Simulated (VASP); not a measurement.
# Br (I4_1/amd) in VASP: notebook

Runs on Br. Level: PBEsol. Tasks: single point.

Program: VASP 6.6.1. These are calculated values, not measurements. Logs are shortened: lines on timing, memory, paths and dates and some standing lists are left out, and cuts for length are marked.

## Step 1: The cell of the first run

The structure is tetragonal, space group I4_1/amd (No. 141). The conventional cell has a = 5.572 Å, b = 5.572 Å, c = 3.662 Å, α = 90.00°, β = 90.00°, γ = 90.00°. Br (site symmetry -4m2) has 10 Br at 2.93 to 3.91 Å within 4.0 Å.

## Step 2: Single point, PBEsol

File INCAR:

```
  ALGO = Normal
  EDIFF = 1E-7
  ENCUT = 520
  GGA = PS
  ISIF = 2
  ISMEAR = 0
  LASPH = T
  LCHARG = F
  LREAL = F
  LWAVE = F
  NBANDS = 14
  NELM = 100
  PREC = Accurate
  SIGMA = 0.1
```

File KPOINTS:

```
k-points
0
Gamma
  18 18 18
```

File POSCAR:

```
Br
1.0
   -2.7859714178      2.7859714178      1.8309216546
    2.7859714178     -2.7859714178      1.8309216546
    2.7859714178      2.7859714178     -1.8309216546
Br
2
Direct
    0.0000000000      0.0000000000      0.0000000000
    0.7500000000      0.2500000000      0.5000000000
```

Potentials or basis: VASP PAW PBE potentials, release 64 (Br).

The run is started by

```
$ cat potpaw_PBE.64/Br/POTCAR > POTCAR
$ mpirun -np 1 vasp_std > vasp.out
```

OUTCAR:

```text
EDIFF = 1E-7
   ENCUT = 520
   GGA = PS
   ISIF = 2
   ISMEAR = 0
   LASPH = T
   LREAL = F
   NELM = 100
   PREC = Accurate

 ion  position               nearest neighbor table
   1  0.000  0.000  0.000-
   2  0.750  0.250  0.500-

  LATTYP: Found a body centered tetragonal cell.
 ALAT       =     5.5719428356
 C/A-ratio  =     0.6571932658

  Lattice vectors:

 A1 = (  -2.7859714178,   2.7859714178,   1.8309216546)
 A2 = (   2.7859714178,  -2.7859714178,   1.8309216546)
 A3 = (   2.7859714178,   2.7859714178,  -1.8309216546)

Analysis of symmetry for initial positions (statically):
=====================================================================
 Subroutine PRICEL returns:
 Original cell was already a primitive cell.

 Routine SETGRP: Setting up the symmetry group for a
 body centered tetragonal supercell.

 Subroutine GETGRP returns: Found 16 space group operations
 (whereof  8 operations were pure point group operations)
 out of a pool of 16 trial point group operations.

The static configuration has the point symmetry D_2d.
 The point group associated with its full space group is D_4h.

Analysis of symmetry for dynamics (positions and initial velocities):
=====================================================================
 Subroutine PRICEL returns:
 Original cell was already a primitive cell.

 Routine SETGRP: Setting up the symmetry group for a
 body centered tetragonal supercell.

 Subroutine GETGRP returns: Found 16 space group operations
 (whereof  8 operations were pure point group operations)
 out of a pool of 16 trial point group operations.

The dynamic configuration has the point symmetry D_2d.
 The point group associated with its full space group is D_4h.

 Subroutine INISYM returns: Found 16 space group operations
 (whereof  8 operations are pure point group operations),
 and found     1 'primitive' translations

----------------------------------------------------------------------------------------

                                     Primitive cell

  volume of cell :      56.8438

  direct lattice vectors                    reciprocal lattice vectors
    -2.785971418  2.785971418  1.830921655     0.000000000  0.179470614  0.273086507
     2.785971418 -2.785971418  1.830921655     0.179470614  0.000000000  0.273086507
     2.785971418  2.785971418 -1.830921655     0.179470614  0.179470614  0.000000000

  length of vectors
     4.344599819  4.344599819  4.344599819     0.326781183  0.326781183  0.253809776

  position of ions in fractional coordinates (direct lattice)
     0.000000000  0.000000000  0.000000000
     0.750000000  0.250000000  0.500000000

  ion indices of the primitive-cell ions
   primitive index   ion index
                 1           1
                 2           2

----------------------------------------------------------------------------------------

 KPOINTS: k-points

Automatic generation of k-mesh.
 Grid dimensions read from file:
 generate k-points for:   18   18   18

 Generating k-lattice:

  Cartesian coordinates                     Fractional coordinates (reciprocal lattice)
     0.000000000  0.009970590  0.015171473     0.055555556  0.000000000 -0.000000000
     0.009970590  0.000000000  0.015171473     0.000000000  0.055555556 -0.000000000
     0.009970590  0.009970590  0.000000000     0.000000000  0.000000000  0.055555556

  Length of vectors
     0.018154510  0.018154510  0.014100543

  Shift w.r.t. Gamma in fractional coordinates (k-lattice)
     0.000000000  0.000000000  0.000000000

 Subroutine IBZKPT returns following result:
 ===========================================

 Found    480 irreducible k-points:

 Following reciprocal coordinates:
            Coordinates               Weight
  0.000000  0.000000  0.000000      1.000000
  0.055556  0.000000 -0.000000      8.000000
  0.111111  0.000000 -0.000000      8.000000
  0.166667  0.000000  0.000000      8.000000
  0.222222 -0.000000  0.000000      8.000000
  0.277778  0.000000 -0.000000      8.000000
[... 16 lines left out ...]
 -0.277778  0.055556  0.000000     16.000000
 -0.222222  0.055556 -0.000000     16.000000
 [... further k-points ...]
   k-points           NKPTS =    480   k-points in BZ     NKDIM =    480   number of bands    NBANDS=     14
   number of dos      NEDOS =    301   number of ions     NIONS =      2
   total plane-waves  NPLWV =  32768
   dimension x,y,z NGX =    32 NGY =   32 NGZ =   32
   dimension x,y,z NGXF=    64 NGYF=   64 NGZF=   64
   ions per type =               2
   NGX,Y,Z   is equivalent  to a cutoff of  12.24, 12.24, 12.24 a.u.
   NGXF,Y,Z  is equivalent  to a cutoff of  24.49, 24.49, 24.49 a.u.
 SYSTEM =  unknown system
   PREC   = accura    normal or accurate (medium, high low for compatibility)
   ISTART =      0    job   : 0-new  1-cont  2-samecut
   ICHARG =      2    charge: 1-file 2-atom 10-const
   ISPIN  =      1    spin polarized calculation?
   LNONCOLLINEAR =      F non collinear calculations
   LSORBIT =      F    spin-orbit coupling
   LASPH  =      T    aspherical Exc in radial PAW
   ENCUT  =  520.0 eV  38.22 Ry    6.18 a.u.   8.08  8.08  8.08*2*pi/ulx,y,z
   NELM   =    100;   NELMIN=  2; NELMDL= -5     # of ELM steps
   EDIFF  = 0.1E-06   stopping-criterion for ELM
   LREAL  =      F    real-space projection
   EDIFFG = 0.1E-05   stopping-criterion for IOM
   NSW    =      0    number of steps for IOM
   IBRION =     -1    ionic relax: 0-MD 1-quasi-New 2-CG
   NFREE  =      0    steps in history (QN), initial steepest desc. (CG)
   ISIF   =      2    stress and relaxation
   ISYM   =      2    0-nonsym 1-usesym 2-fastsym
   POTIM  = 0.5000    time-step for ionic-motion
   TEBEG  =    0.0;   TEEND  =   0.0 temperature during run
   PSTRESS=    0.0 pullay stress
   NELECT =      14.0000    total number of electrons
   NUPDOWN=      -1.0000    fix difference up-down
   EMIN   =  10.00;   EMAX   =-10.00  energy-range for DOS
   EFERMI =   0.00;   METHOD = LEGACY
   ISMEAR =     0;   SIGMA  =   0.10  broadening in eV -4-tet -1-fermi 0-gaus
   EFERMI_NEDOS =   21; number of points for ismear=-14 and -15
   IALGO  =     38    algorithm
   IMIX   =      4    mixing-type and parameters
     AMIX     =   0.40;   BMIX     =  1.00
     AMIX_MAG =   1.60;   BMIX_MAG =  1.00
  volume/ion in A,a.u.               =      28.42       191.80
  Fermi-wavevector in a.u.,A,eV,Ry     =   1.026179  1.939197 14.327527  1.053043
  Thomas-Fermi vector in A             =   2.160058
   LORBIT       =      0    0 simple, 1 ext, 2 COOP (PROOUT), +10 PAW based schemes
   GGA     = PS    functional components
   LHFCALC =     F    Hartree Fock is set to
   AEXX    =    0.0000 exact exchange contribution
   IVDW    =     0    specifies the selected vdW correction
   LEPSILON=     F    determine dielectric tensor
   LRPA    =     F    only Hartree local field effects (RPA)
 non-spin polarized calculation
 Gauss-broadening in eV      SIGMA  =   0.10
  energy-cutoff  :      520.00
  volume of cell :       56.84
 maximum number of plane-waves:      1563
   NGX = 17   NGY = 17   NGZ = 17

 number of electron      13.9999998 magnetization

 Free energy of the ion-electron system (eV)
  ---------------------------------------------------
  ext. energy  EPLUGINS =         0.00000000
  ---------------------------------------------------
  free energy    TOTEN  =        -2.78102792 eV

  energy without entropy =       -2.76086867  energy(sigma->0) =       -2.77094829

 E-fermi :   1.4317     XC(G=0):  -9.0204

 val. band max:        1.4304401346   @ k =  -0.1111  -0.2222   0.1111
 cond. band min:       1.4318988514   @ k =  -0.1667  -0.1667   0.1667
 fundamental gap:      0.0014587168
 Fermi energy:         1.4316645235

 k-point     1 :       0.0000    0.0000    0.0000
  band No.  band energies     occupation
      1     -14.4922      2.00000
      2     -11.7804      2.00000
      3      -2.5090      2.00000
      4      -2.5090      2.00000
      5       0.3855      2.00000
      6       0.4897      2.00000
      7       1.6822      0.00039
      8       1.6822      0.00039
      9       6.9545      0.00000
     10       7.5338      0.00000
     11      10.6490      0.00000
     12      11.9879      0.00000
     13      12.5202      0.00000
     14      12.5202      0.00000

 k-point     2 :       0.0556    0.0000   -0.0000
  band No.  band energies     occupation
      1     -14.4708      2.00000
      2     -11.7946      2.00000
      3      -2.5176      2.00000
      4      -2.4729      2.00000
      5       0.3105      2.00000
      6       0.3915      2.00000
      7       1.6343      0.00416
      8       1.6763      0.00054
      9       7.0209      0.00000
     10       7.7145      0.00000
     11      10.7158      0.00000
     12      11.8461      0.00000
     13      12.1243      0.00000
     14      12.3120      0.00000

 k-point     3 :       0.1111    0.0000   -0.0000
  band No.  band energies     occupation
      1     -14.4080      2.00000
      2     -11.8364      2.00000
      3      -2.5416      2.00000
      4      -2.3729      2.00000
      5       0.0519      2.00000
      6       0.1684      2.00000
      7       1.5243      0.19032
      8       1.6580      0.00137
      9       7.2145      0.00000
     10       8.1977      0.00000
     11      10.7305      0.00000
     12      11.4559      0.00000
     13      11.5601      0.00000
     14      12.5102      0.00000
[... 324 lines left out ...]
 k-point    23 :      -0.2778    0.0556    0.0000
  band No.  band energies     occupation
      1     -14.1015      2.00000
      2     -12.0888      2.00000
      3      -2.6774      2.00000
      4      -1.9781      2.00000
      5      -1.0052      2.00000
      6      -0.1814      2.00000
      7       1.0778      2.00000
      8       1.6123      0.01064
      9       8.1087      0.00000
     10       9.3678      0.00000
     11      10.1213      0.00000
     12      11.0224      0.00000
     13      12.3522      0.00000
     14      13.4667      0.00000

 k-point    24 :      -0.2222    0.0556   -0.0000
  band No.  band energies     occupation
      1     -14.2449      2.00000
      2     -11.9918      2.00000
      3      -2.6266      2.00000
      4      -2.0792      2.00000
      5      -0.5401      2.00000
      6      -0.0287      2.00000
      7       1.2388      1.99362
      8       1.6508      0.00194
      9       7.7420      0.00000
     10       8.9971      0.00000
     11      10.1442      0.00000
     12      11.1433      0.00000
     13      11.7376      0.00000
     14      13.1438      0.00000

 [... further k-points ...]

------------------------ aborting loop because EDIFF is reached ----------------------------------------

  FORCE on cell =-STRESS in cart. coord.  units (eV):
  Direction    XX          YY          ZZ          XY          YZ          ZX
  --------------------------------------------------------------------------------------
  -------------------------------------------------------------------------------------
  Total        0.0121463      0.0121463      0.0079445      0.0000000      0.0000000      0.0000000
  in kB        0.3423496      0.3423496      0.2239193      0.0000000      0.0000000      0.0000000
  external PRESSURE =       0.3028728 kB  Pullay stress =       0.0000000 kB

 VOLUME and BASIS-vectors are now :
 -----------------------------------------------------------------------------
  energy-cutoff  :      520.00
  volume of cell :       56.84
      direct lattice vectors                 reciprocal lattice vectors
    -2.785971418  2.785971418  1.830921655     0.000000000  0.179470614  0.273086507
     2.785971418 -2.785971418  1.830921655     0.179470614  0.000000000  0.273086507
     2.785971418  2.785971418 -1.830921655     0.179470614  0.179470614  0.000000000

 POSITION                                       TOTAL-FORCE (eV/Angst)
 -----------------------------------------------------------------------------------
      0.00000      0.00000      0.00000         0.000000     -0.000000      0.000000
     -0.00000      2.78597      0.91546        -0.000000      0.000000     -0.000000
 -----------------------------------------------------------------------------------
    total drift:                                0.000000     -0.000000      0.000000

  FREE ENERGIE OF THE ION-ELECTRON SYSTEM (eV)
  ---------------------------------------------------
  free  energy   TOTEN  =        -2.7810279161 eV

  energy  without entropy=       -2.7608686725  energy(sigma->0) =       -2.77094829
```

Run time: 1.8 min. Hardware: 1 thread of AMD EPYC 9R45 (Zen 5), shared host; peak memory 0.38 GiB.

Results:

- Free energy: -2.7810 eV
- Pressure: 0.0 GPa
- Band gap on the k mesh: zero (bands 7 and 8 overlap by 1.95 eV)

Caveat: the PAW data sets were made with another functional, which shifts forces and pressure a little.

## Step 3: Single point, PBEsol

File INCAR:

```
SYSTEM = Br
PREC = Accurate
ENCUT = 520
EDIFF = 1E-6
ISMEAR = 0
SIGMA = 0.1
LREAL = .False.
LASPH = .True.
NELM = 80
ALGO = Normal
ISIF = 2
LWAVE = .False.
LCHARG = .True.
GGA = PS
LELF = .True.
LVHAR = .True.
NBANDS = 14
```

File KPOINTS:

```
Automatic mesh
0
Gamma
  18 18 18
  0 0 0
```

POSCAR is that of step 2.

Potentials or basis: VASP PAW PBE potentials, release 64 (Br).

The run is started by

```
$ cat potpaw_PBE.64/Br/POTCAR > POTCAR
$ mpirun -np 1 vasp_std > vasp.out
```

It took 1.7 min on 1 thread of AMD EPYC 9R45 (Zen 5), shared host; peak memory 0.39 GiB.

The run converged. Its results:

| Property | Result |
| --- | --- |
| Free energy | -2.7810 eV |
| Pressure | 0.0 GPa |
| Band gap on the k mesh | zero (bands 7 and 8 overlap by 1.95 eV) |

Levels at points of the mesh, in eV from the Fermi level:
```tsv
k point	band 4	band 5	band 6	band 7	band 8	band 9	band 10	band 11
(0.00, 0.00, 0.00)	-3.94	-1.05	-0.94	0.25	0.25	5.52	6.10	9.22
(0.50, 0.00, 0.00)	-4.17	-3.15	-1.47	-0.74	-0.06	7.40	7.69	9.57
(0.50, 0.50, 0.00)	-2.75	-2.47	-2.47	-0.43	-0.43	7.45	7.45	10.25
(0.50, 0.50, 0.50)	-5.37	-1.25	-1.25	1.24	1.24	8.03	8.03	11.56
```

Caveat: the PAW data sets were made with another functional, which shifts forces and pressure a little.
